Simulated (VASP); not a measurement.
Input of a VASP 6.6.1 run:

Contents of INCAR:

```
  PREC = Accurate
  ENCUT = 520
  EDIFF = 1E-7
  ISMEAR = 0
  SIGMA = 0.1
  LREAL = F
  LASPH = T
  NELM = 100
  ALGO = Normal
  ISIF = 2
  LWAVE = F
  LCHARG = F
  GGA = PE
  NBANDS = 30
```

KPOINTS

```
Automatic mesh
0
Gamma
  6 6 6
```

The input POSCAR:

```
Sc3Cu
1.0
   -1.9955233230      1.9955233230      4.4575326176
    1.9955233230     -1.9955233230      4.4575326176
    1.9955233230      1.9955233230     -4.4575326176
Sc Cu
3 1
Direct
    0.5000000000      0.5000000000      0.0000000000
    0.2500000000      0.7500000000      0.5000000000
    0.7500000000      0.2500000000      0.5000000000
    0.0000000000      0.0000000000      0.0000000000
```

Potentials or basis: VASP PAW PBE potentials, release 64 (Sc_sv, Cu).

Launch:

```bash
$ cat potpaw_PBE.64/Sc_sv/POTCAR potpaw_PBE.64/Cu/POTCAR > POTCAR
$ mpirun -np 1 vasp_std > vasp.out
```

(1) Predict the band gap on the k mesh.

(2) What does it give for the pressure?

## Answers

(1) zero (bands 22 and 23 overlap by 0.20 eV).

(2) 12.2 GPa.

Caveat: the cell stands under pressure.

The PBE single point behind this (4 atoms in its input) took 60 s of wall time on one MPI rank of Intel Xeon 6975P-C (Granite Rapids). The host was shared with other jobs.
